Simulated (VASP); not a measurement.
# CoSi (P2_13) in VASP: a series of runs

CoSi is run at these levels: PBEsol; tasks: single point, relaxation of cell and atoms.

Program: VASP 6.6.1. These are calculated values, not measurements. Logs are shortened: lines on timing, memory, paths and dates and some standing lists are left out, and cuts for length are marked.

## (1) The cell of the first run

The structure is cubic, space group P2_13 (No. 198). Conventional cell: a = 4.386 Å, b = 4.386 Å, c = 4.386 Å, α = 90.00°, β = 90.00°, γ = 90.00°. Within 3.0 Å of Co (site symmetry 3) lie 7 Si at 2.30 to 2.40 Å and 6 Co at 2.70 Å. Si (site symmetry 3) has 7 Co at 2.30 to 2.40 Å and 6 Si at 2.71 Å within 3.0 Å.

## (2) Single point, PBEsol

Input file INCAR:

```
SYSTEM = CoSi
PREC = Accurate
ENCUT = 600
EDIFF = 1E-6
ISMEAR = 0
SIGMA = 0.02
LREAL = .False.
LASPH = .True.
NELM = 120
ALGO = Normal
ISIF = 2
LWAVE = .False.
LCHARG = .False.
GGA = PS
NBANDS = 36
GGA_COMPAT = .False.
```

Input file KPOINTS:

```
regular mesh
0
Gamma
  10 10 10
  0 0 0
```

Input file POSCAR:

```
CoSi
1.0
    4.3855811842      0.0000000000      0.0000000000
    0.0000000000      4.3855811842      0.0000000000
    0.0000000000      0.0000000000      4.3855811842
Co Si
4 4
Direct
    0.1456624912      0.1456624912      0.1456624912
    0.3543375088      0.8543375088      0.6456624912
    0.6456624912      0.3543375088      0.8543375088
    0.8543375088      0.6456624912      0.3543375088
    0.8432948699      0.8432948699      0.8432948699
    0.6567051301      0.1567051301      0.3432948699
    0.3432948699      0.6567051301      0.1567051301
    0.1567051301      0.3432948699      0.6567051301
```

Potentials or basis: VASP PAW PBE potentials, release 64 (Co, Si).

The run is started by

```console
> cat potpaw_PBE.64/Co/POTCAR potpaw_PBE.64/Si/POTCAR > POTCAR
> mpirun -np 1 vasp_std > vasp.out
```

OUTCAR:

```text
SYSTEM = CoSi
   PREC = Accurate
   ENCUT = 600
   EDIFF = 1E-6
   ISMEAR = 0
   LREAL = .False.
   LASPH = .True.
   NELM = 120
   ISIF = 2
   GGA = PS

 ion  position               nearest neighbor table
   1  0.146  0.146  0.146-   5 2.30   6 2.31   7 2.31   8 2.31   7 2.40   8 2.40   6 2.40   3 2.70
                             4 2.70   2 2.70   2 2.70   4 2.70   3 2.70
   2  0.354  0.854  0.646-   6 2.30   5 2.31   7 2.31   8 2.31   7 2.40   8 2.40   5 2.40   1 2.70
                             1 2.70   3 2.70   3 2.70   4 2.70   4 2.70
   3  0.646  0.354  0.854-   7 2.30   6 2.31   5 2.31   8 2.31   8 2.40   6 2.40   5 2.40   1 2.70
                             4 2.70   2 2.70   2 2.70   4 2.70   1 2.70
   4  0.854  0.646  0.354-   8 2.30   6 2.31   7 2.31   5 2.31   6 2.40   5 2.40   7 2.40   1 2.70
                             3 2.70   2 2.70   1 2.70   2 2.70   3 2.70
   5  0.843  0.843  0.843-   1 2.30   2 2.31   3 2.31   4 2.31   3 2.40   4 2.40   2 2.40   6 2.71
                             7 2.71   8 2.71   6 2.71   8 2.71   7 2.71
   6  0.657  0.157  0.343-   2 2.30   1 2.31   3 2.31   4 2.31   3 2.40   4 2.40   1 2.40   8 2.71
                             5 2.71   5 2.71   7 2.71   7 2.71   8 2.71
   7  0.343  0.657  0.157-   3 2.30   2 2.31   1 2.31   4 2.31   4 2.40   2 2.40   1 2.40   8 2.71
                             5 2.71   8 2.71   6 2.71   6 2.71   5 2.71
   8  0.157  0.343  0.657-   4 2.30   2 2.31   3 2.31   1 2.31   2 2.40   1 2.40   3 2.40   7 2.71
                             5 2.71   7 2.71   5 2.71   6 2.71   6 2.71

  LATTYP: Found a simple cubic cell.
 ALAT       =     4.3855811842

  Lattice vectors:

 A1 = (   4.3855811842,   0.0000000000,   0.0000000000)
 A2 = (   0.0000000000,   4.3855811842,   0.0000000000)
 A3 = (   0.0000000000,   0.0000000000,   4.3855811842)

Analysis of symmetry for initial positions (statically):
=====================================================================
 Subroutine PRICEL returns:
 Original cell was already a primitive cell.

 Routine SETGRP: Setting up the symmetry group for a
 simple cubic supercell.

 Subroutine GETGRP returns: Found 12 space group operations
 (whereof  3 operations were pure point group operations)
 out of a pool of 48 trial point group operations.

The static configuration has the point symmetry C_3 .
 The point group associated with its full space group is T   .

Analysis of symmetry for dynamics (positions and initial velocities):
=====================================================================
 Subroutine PRICEL returns:
 Original cell was already a primitive cell.

 Routine SETGRP: Setting up the symmetry group for a
 simple cubic supercell.

 Subroutine GETGRP returns: Found 12 space group operations
 (whereof  3 operations were pure point group operations)
 out of a pool of 48 trial point group operations.

The dynamic configuration has the point symmetry C_3 .
 The point group associated with its full space group is T   .

 Subroutine INISYM returns: Found 12 space group operations
 (whereof  3 operations are pure point group operations),
 and found     1 'primitive' translations

----------------------------------------------------------------------------------------

                                     Primitive cell

  volume of cell :      84.3493

  direct lattice vectors                    reciprocal lattice vectors
     4.385581184  0.000000000  0.000000000     0.228019949  0.000000000  0.000000000
     0.000000000  4.385581184  0.000000000     0.000000000  0.228019949  0.000000000
     0.000000000  0.000000000  4.385581184     0.000000000  0.000000000  0.228019949

  length of vectors
     4.385581184  4.385581184  4.385581184     0.228019949  0.228019949  0.228019949

  position of ions in fractional coordinates (direct lattice)
     0.145662491  0.145662491  0.145662491
     0.354337509  0.854337509  0.645662491
     0.645662491  0.354337509  0.854337509
     0.854337509  0.645662491  0.354337509
     0.843294870  0.843294870  0.843294870
     0.656705130  0.156705130  0.343294870
     0.343294870  0.656705130  0.156705130
     0.156705130  0.343294870  0.656705130

  ion indices of the primitive-cell ions
   primitive index   ion index
                 1           1
                 2           2
                 3           3
                 4           4
                 5           5
                 6           6
                 7           7
                 8           8

----------------------------------------------------------------------------------------

 KPOINTS: regular mesh

Automatic generation of k-mesh.
 Grid dimensions read from file:
 generate k-points for:   10   10   10

 Generating k-lattice:

  Cartesian coordinates                     Fractional coordinates (reciprocal lattice)
     0.022801995  0.000000000  0.000000000     0.100000000  0.000000000  0.000000000
     0.000000000  0.022801995  0.000000000     0.000000000  0.100000000  0.000000000
     0.000000000  0.000000000  0.022801995     0.000000000  0.000000000  0.100000000

  Length of vectors
     0.022801995  0.022801995  0.022801995

  Shift w.r.t. Gamma in fractional coordinates (k-lattice)
     0.000000000  0.000000000  0.000000000

 Subroutine IBZKPT returns following result:
 ===========================================

 Found     76 irreducible k-points:

 Following reciprocal coordinates:
            Coordinates               Weight
  0.000000  0.000000  0.000000      1.000000
  0.100000  0.000000  0.000000      6.000000
  0.200000  0.000000  0.000000      6.000000
  0.300000  0.000000  0.000000      6.000000
  0.400000  0.000000  0.000000      6.000000
  0.500000  0.000000  0.000000      3.000000
[... 16 lines left out ...]
  0.300000  0.300000  0.000000     12.000000
  0.400000  0.300000  0.000000     12.000000
 [... further k-points ...]
   k-points           NKPTS =     76   k-points in BZ     NKDIM =     76   number of bands    NBANDS=     36
   number of dos      NEDOS =    301   number of ions     NIONS =      8
   total plane-waves  NPLWV =  46656
   dimension x,y,z NGX =    36 NGY =   36 NGZ =   36
   dimension x,y,z NGXF=    72 NGYF=   72 NGZF=   72
   ions per type =               4   4
   NGX,Y,Z   is equivalent  to a cutoff of  13.65, 13.65, 13.65 a.u.
   NGXF,Y,Z  is equivalent  to a cutoff of  27.29, 27.29, 27.29 a.u.
 SYSTEM =  CoSi
   PREC   = accura    normal or accurate (medium, high low for compatibility)
   ISTART =      0    job   : 0-new  1-cont  2-samecut
   ICHARG =      2    charge: 1-file 2-atom 10-const
   ISPIN  =      1    spin polarized calculation?
   LNONCOLLINEAR =      F non collinear calculations
   LSORBIT =      F    spin-orbit coupling
   LASPH  =      T    aspherical Exc in radial PAW
   ENCUT  =  600.0 eV  44.10 Ry    6.64 a.u.   8.76  8.76  8.76*2*pi/ulx,y,z
   NELM   =    120;   NELMIN=  2; NELMDL= -5     # of ELM steps
   EDIFF  = 0.1E-05   stopping-criterion for ELM
   LREAL  =      F    real-space projection
   EDIFFG = 0.1E-04   stopping-criterion for IOM
   NSW    =      0    number of steps for IOM
   IBRION =     -1    ionic relax: 0-MD 1-quasi-New 2-CG
   NFREE  =      0    steps in history (QN), initial steepest desc. (CG)
   ISIF   =      2    stress and relaxation
   ISYM   =      2    0-nonsym 1-usesym 2-fastsym
   POTIM  = 0.5000    time-step for ionic-motion
   TEBEG  =    0.0;   TEEND  =   0.0 temperature during run
   PSTRESS=    0.0 pullay stress
   NELECT =      52.0000    total number of electrons
   NUPDOWN=      -1.0000    fix difference up-down
   EMIN   =  10.00;   EMAX   =-10.00  energy-range for DOS
   EFERMI =   0.00;   METHOD = LEGACY
   ISMEAR =     0;   SIGMA  =   0.02  broadening in eV -4-tet -1-fermi 0-gaus
   EFERMI_NEDOS =   21; number of points for ismear=-14 and -15
   IALGO  =     38    algorithm
   IMIX   =      4    mixing-type and parameters
     AMIX     =   0.40;   BMIX     =  1.00
     AMIX_MAG =   1.60;   BMIX_MAG =  1.00
  volume/ion in A,a.u.               =      10.54        71.15
  Fermi-wavevector in a.u.,A,eV,Ry     =   1.393313  2.632980 26.413290  1.941322
  Thomas-Fermi vector in A             =   2.516971
   LORBIT       =      0    0 simple, 1 ext, 2 COOP (PROOUT), +10 PAW based schemes
   GGA     = PS    functional components
   LHFCALC =     F    Hartree Fock is set to
   AEXX    =    0.0000 exact exchange contribution
   IVDW    =     0    specifies the selected vdW correction
   LEPSILON=     F    determine dielectric tensor
   LRPA    =     F    only Hartree local field effects (RPA)
 non-spin polarized calculation
 Gauss-broadening in eV      SIGMA  =   0.02
  energy-cutoff  :      600.00
  volume of cell :       84.35
 maximum number of plane-waves:      2849
   NGX = 17   NGY = 17   NGZ = 17

 number of electron      51.9999987 magnetization

 Free energy of the ion-electron system (eV)
  ---------------------------------------------------
  ext. energy  EPLUGINS =         0.00000000
  ---------------------------------------------------
  free energy    TOTEN  =       -59.82383611 eV

  energy without entropy =      -59.82355288  energy(sigma->0) =      -59.82369450

 E-fermi :  12.4571     XC(G=0): -13.1302

 val. band max:       12.4568019465   @ k =   0.1000   0.1000   0.0000
 cond. band min:      12.4651411847   @ k =   0.1000   0.1000   0.1000
 fundamental gap:      0.0083392383
 Fermi energy:        12.4570570393

 k-point     1 :       0.0000    0.0000    0.0000
  band No.  band energies     occupation
      1      -1.4538      2.00000
      2       4.1599      2.00000
      3       4.1599      2.00000
      4       4.1599      2.00000
      5       6.8363      2.00000
      6       6.8363      2.00000
[... 28 lines left out ...]
     35      16.1745      0.00000
     36      17.4125      0.00000

 k-point     2 :       0.1000    0.0000    0.0000
  band No.  band energies     occupation
      1      -1.3774      2.00000
      2       3.5362      2.00000
      3       4.2077      2.00000
      4       4.6338      2.00000
      5       6.4621      2.00000
      6       6.8827      2.00000
[... 28 lines left out ...]
     35      16.4658      0.00000
     36      17.7210      0.00000

 k-point     3 :       0.2000    0.0000    0.0000
  band No.  band energies     occupation
      1      -1.1495      2.00000
      2       2.7681      2.00000
      3       4.3490      2.00000
      4       5.0239      2.00000
      5       6.2492      2.00000
      6       7.0007      2.00000
[... 28 lines left out ...]
     35      17.1139      0.00000
     36      17.8370      0.00000

 k-point     4 :       0.3000    0.0000    0.0000
  band No.  band energies     occupation
      1      -0.7748      2.00000
      2       1.9359      2.00000
      3       4.5759      2.00000
      4       5.3550      2.00000
      5       6.1419      2.00000
      6       7.0926      2.00000
[... 28 lines left out ...]
     35      17.3483      0.00000
     36      18.2409      0.00000

 k-point     5 :       0.4000    0.0000    0.0000
  band No.  band energies     occupation
      1      -0.2614      2.00000
      2       1.1209      2.00000
      3       4.8718      2.00000
      4       5.4454      2.00000
      5       6.2164      2.00000
      6       6.9353      2.00000
[... 655 lines left out ...]
 k-point    22 :      -0.2000    0.5000    0.0000
  band No.  band energies     occupation
      1       0.6502      2.00000
      2       0.6502      2.00000
      3       4.4234      2.00000
      4       4.4234      2.00000
      5       6.5358      2.00000
      6       6.5358      2.00000
[... 28 lines left out ...]
     35      18.0925      0.00000
     36      18.0925      0.00000

 k-point    23 :       0.3000    0.3000    0.0000
  band No.  band energies     occupation
      1      -0.1173      2.00000
      2       2.1129      2.00000
      3       3.1428      2.00000
      4       4.8849      2.00000
      5       6.4043      2.00000
      6       6.6111      2.00000
[... 28 lines left out ...]
     35      17.1283      0.00000
     36      17.4378      0.00000

 k-point    24 :       0.4000    0.3000    0.0000
  band No.  band energies     occupation
      1       0.3749      2.00000
      2       1.6296      2.00000
      3       3.2572      2.00000
      4       4.2865      2.00000
      5       6.7315      2.00000
      6       6.8483      2.00000
[... 28 lines left out ...]
     35      17.1266      0.00000
     36      18.5288      0.00000

 [... further k-points ...]

------------------------ aborting loop because EDIFF is reached ----------------------------------------

  FORCE on cell =-STRESS in cart. coord.  units (eV):
  Direction    XX          YY          ZZ          XY          YZ          ZX
  --------------------------------------------------------------------------------------
  -------------------------------------------------------------------------------------
  Total        0.0868293      0.0868293      0.0868293      0.0000000      0.0000000     -0.0000000
  in kB        1.6492838      1.6492838      1.6492838      0.0000000      0.0000000     -0.0000000
  external PRESSURE =       1.6492838 kB  Pullay stress =       0.0000000 kB

 VOLUME and BASIS-vectors are now :
 -----------------------------------------------------------------------------
  energy-cutoff  :      600.00
  volume of cell :       84.35
      direct lattice vectors                 reciprocal lattice vectors
     4.385581184  0.000000000  0.000000000     0.228019949  0.000000000  0.000000000
     0.000000000  4.385581184  0.000000000     0.000000000  0.228019949  0.000000000
     0.000000000  0.000000000  4.385581184     0.000000000  0.000000000  0.228019949

 POSITION                                       TOTAL-FORCE (eV/Angst)
 -----------------------------------------------------------------------------------
      0.63881      0.63881      0.63881         0.004783      0.004783      0.004783
      1.55398      3.74677      2.83161        -0.004783     -0.004783      0.004783
      2.83161      1.55398      3.74677         0.004783     -0.004783     -0.004783
      3.74677      2.83161      1.55398        -0.004783      0.004783     -0.004783
      3.69834      3.69834      3.69834         0.002163      0.002163      0.002163
      2.88003      0.68724      1.50555        -0.002163     -0.002163      0.002163
      1.50555      2.88003      0.68724         0.002163     -0.002163     -0.002163
      0.68724      1.50555      2.88003        -0.002163      0.002163     -0.002163
 -----------------------------------------------------------------------------------
    total drift:                                0.000000      0.000000      0.000000

  FREE ENERGIE OF THE ION-ELECTRON SYSTEM (eV)
  ---------------------------------------------------
  free  energy   TOTEN  =       -59.8238361123 eV

  energy  without entropy=      -59.8235528784  energy(sigma->0) =      -59.82369450
```

Wall time 6.5 min (1 thread of Oxide Virtual Turin-like, shared host); peak memory 0.32 GiB.

What came out:

- Free energy: -59.8238 eV
- Pressure: 0.2 GPa
- Largest force: 0.008 eV/Å
- Band gap on the k mesh: zero (bands 26 and 27 overlap by 0.23 eV)

Forces in eV/Å, atoms in the order of the input:
```
Co   0.005  0.005  0.005
Co  -0.005 -0.005  0.005
Co   0.005 -0.005 -0.005
Co  -0.005  0.005 -0.005
Si   0.002  0.002  0.002
Si  -0.002 -0.002  0.002
Si   0.002 -0.002 -0.002
Si  -0.002  0.002 -0.002
```

Caveat: the PAW data sets were made with another functional, which shifts forces and pressure a little. Spin polarisation is off, so any magnetic state and its effect on volume and gap are missing.

## (3) Relaxation of cell and atoms, PBEsol

This run uses another cell than the first one, of 10.93 Å³/atom.

Input file INCAR:

```
SYSTEM = CoSi
PREC = Accurate ; ENCUT = 600
EDIFF = 1E-7 ; ISMEAR = 0
SIGMA = 0.02 ; LREAL = .FALSE.
LASPH = .TRUE. ; NELM = 120
ALGO = Normal ; ISIF = 3
LWAVE = .FALSE. ; LCHARG = .FALSE.
GGA = PS ; IBRION = 2
NSW = 80 ; EDIFFG = -0.002
GGA_COMPAT = .FALSE. ; NELMIN = 4
```

Input file KPOINTS:

```
Automatic mesh
0
G
  10 10 10
  0 0 0
```

Input file POSCAR:

```
CoSi
1.0
    4.4380000000      0.0000000000      0.0000000000
    0.0000000000      4.4380000000      0.0000000000
    0.0000000000      0.0000000000      4.4380000000
Co Si
4 4
Direct
    0.1400000000      0.1400000000      0.1400000000
    0.3600000000      0.8600000000      0.6400000000
    0.6400000000      0.3600000000      0.8600000000
    0.8600000000      0.6400000000      0.3600000000
    0.8430000000      0.8430000000      0.8430000000
    0.6570000000      0.1570000000      0.3430000000
    0.3430000000      0.6570000000      0.1570000000
    0.1570000000      0.3430000000      0.6570000000
```

Potentials or basis: VASP PAW PBE potentials, release 64 (Co, Si).

The run is started by

```console
> cat potpaw_PBE.64/Co/POTCAR potpaw_PBE.64/Si/POTCAR > POTCAR
> mpirun -np 1 vasp_std > vasp.out
```

Wall time 41 min (1 thread of Oxide Virtual Turin-like, shared host); peak memory 0.32 GiB.

It converged, with:

```yaml
Free_energy: -59.8250 eV
Relaxed_volume: 10.55 Å³/atom
Relaxed_cell: a = 4.386 Å, b = 4.386 Å, c = 4.386 Å, α = 90.00°, β = 90.00°, γ = 90.00°
Space_group_after_relaxing_to_0.1_Å: P2_13 (No. 198)
Energy_gained_by_relaxing: 11.6 meV/atom
Ionic_steps: 11
Pressure_after_relaxing: 0.0 GPa
Band_gap_on_the_k_mesh: zero (bands 26 and 27 overlap by 0.23 eV)
```

The path:
| step | energy change (eV) | largest force (eV/Å) | pressure (GPa) | volume (Å³) |
| --- | --- | --- | --- | --- |
| 1 | 0.0000 | 0.2440 | -7.06 | 87.41 |
| 2 | 0.0239 | 0.4055 | 10.31 | 81.46 |
| 3 | -0.0676 | 0.3229 | 0.34 | 84.58 |
| 4 | -0.0828 | 0.2028 | 0.25 | 84.49 |
| 5 | -0.0924 | 0.0498 | 0.23 | 84.33 |
| 6 | -0.0925 | 0.0493 | 0.22 | 84.33 |
| 7 | -0.0926 | 0.0053 | -0.41 | 84.54 |
| 8 | -0.0927 | 0.0212 | -0.17 | 84.46 |
| 9 | -0.0928 | 0.0061 | 0.07 | 84.37 |
| 10 | -0.0928 | 0.0013 | 0.04 | 84.39 |
| 11 | -0.0928 | 0.0019 | 0.01 | 84.40 |

Final structure:
```
CELL_PARAMETERS angstrom
4.38643 0.00000 0.00000
0.00000 4.38643 0.00000
0.00000 0.00000 4.38643
ATOMIC_POSITIONS crystal
Co 0.14575 0.14575 0.14575
Co 0.35425 0.85425 0.64575
Co 0.64575 0.35425 0.85425
Co 0.85425 0.64575 0.35425
Si 0.84331 0.84331 0.84331
Si 0.65669 0.15669 0.34331
Si 0.34331 0.65669 0.15669
Si 0.15669 0.34331 0.65669
```

Levels at points of the mesh, in eV from the Fermi level:
```csv
k point,band 22,band 23,band 24,band 25,band 26,band 27,band 28,band 29,band 30,band 31
"(0.00, 0.00, 0.00)",-0.93,-0.79,-0.79,0.01,0.01,0.01,2.67,2.67,2.67,3.03
"(0.50, 0.00, 0.00)",-1.07,-0.66,-0.66,-0.49,-0.49,1.06,1.06,1.62,1.62,4.41
"(0.50, 0.50, 0.00)",-1.53,-1.02,-1.02,-0.02,-0.02,0.64,0.64,2.15,2.15,2.64
"(0.50, 0.50, 0.50)",-1.26,-1.26,-1.26,-0.21,-0.21,-0.21,-0.21,5.64,5.64,5.64
```

Caveat: the PAW data sets were made with another functional, which shifts forces and pressure a little. Spin polarisation is off, so any magnetic state and its effect on volume and gap are missing.
